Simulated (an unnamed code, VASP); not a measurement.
# Two plane-wave programs on MgI2

```
Mg I
1.0
     0.00000    3.65394    3.75572
     3.65394    0.00000    3.75572
     3.65394    3.65394    0.00000
Mg I
1 2
Cartesian
  0.0000 0.0000 0.0000
  1.8270 1.8270 1.8779
  5.4809 5.4809 5.6336
```

Change from the starting cell: biaxial_xy strain -2.7%.

Alike in both runs: task single point; functional HSE06; k mesh 4 × 4 × 4; no spin polarisation.

```csv
,VASP,unnamed code
version,VASP 6.6.1,unnamed code
potentials or method,"VASP PAW PBE potentials, release 64 (Mg, I)","plane waves, PAW"
plane-wave cutoff (eV),520,420
occupations,"gaussian, width 0.01 eV",fixed
valence electrons in the cell,16,44
```

VASP gave:

| Item | Value |
| --- | --- |
| gap on the k mesh at the Fermi level (eV) | 1.39 |
| pressure (GPa) | 1.3 |
| traceless stress, the component that is largest in VASP (GPa) | -1.86 |

Q: Estimate the unnamed code's values.

A: gap on the k mesh at the Fermi level (eV): 1.45; pressure (GPa): 1.4; traceless stress, the component that is largest in VASP (GPa): -1.86.

VASP's potentials hold 16 valence electrons a cell and the unnamed code's 44, so a difference there can come from the potentials and not from the codes. The unnamed code's warnings: stress exchange threshold loose, stress scf threshold loose.

Spin-orbit coupling is off throughout.
